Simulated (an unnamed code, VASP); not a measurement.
**HfS2 in VASP and in the unnamed code**

```xyz
3
Lattice="3.5249 0.0000 0.0000 -1.7624 3.0526 0.0000 0.0000 0.0000 24.7200" Properties=species:S:1:pos:R:3 pbc="T T T"
S     0.0000    2.0351   14.1853
S     1.7624    1.0175   17.1458
Hf    0.0000    0.0000   15.6728
```

Alike in both runs: task single point; functional PBEsol; dispersion D4; k mesh 12 × 12 × 1; occupations gaussian, width 0.04 eV; no spin polarisation.

```csv
,VASP,unnamed code
version,VASP 6.6.1,unnamed code
potentials or method,"VASP PAW PBE potentials, release 64 (S, Hf_pv), cutoff 400 eV","scalar-relativistic, plane waves, PAW"
valence electrons in the cell,22,38
```

|  | VASP | unnamed code | unnamed code less VASP |
| --- | --- | --- | --- |
| gap on the k mesh at the Fermi level (eV) | 0.84 | 0.81 | -0.025 |
| least direct gap on the mesh (eV) | 1.91 | 1.90 | -0.014 |
| rms of the force components (eV/Å) | 0.076 | 0.063 | -0.0136 |

VASP's potentials were made for PBE, not for PBEsol, and the unnamed code warns of the same on its side. VASP's potentials hold 22 valence electrons a cell and the unnamed code's 38, so a difference there can come from the potentials and not from the codes.

Neither program's run includes spin-orbit coupling.

Time and hardware:

|  | VASP | unnamed code |
| --- | --- | --- |
| wall time | not given | 9.2 s |
| run on | 1 core | 2 threads |
| processor | AMD EPYC 7R13 | Intel Xeon Platinum 8259CL (Skylake/Cascade Lake) |
| launch command | `mpirun -np 1 vasp_std > vasp.out` | `dft run input.yaml --threads 2 --pin off --max-ram 5120MiB --backend cpu --events-out ev --progress --plain --runs-dir out` |

Each time is that of a single run on a shared host, so it is rough. A time includes anything else that the run computed. The unnamed code was a development build. These times show the scale of the cost.
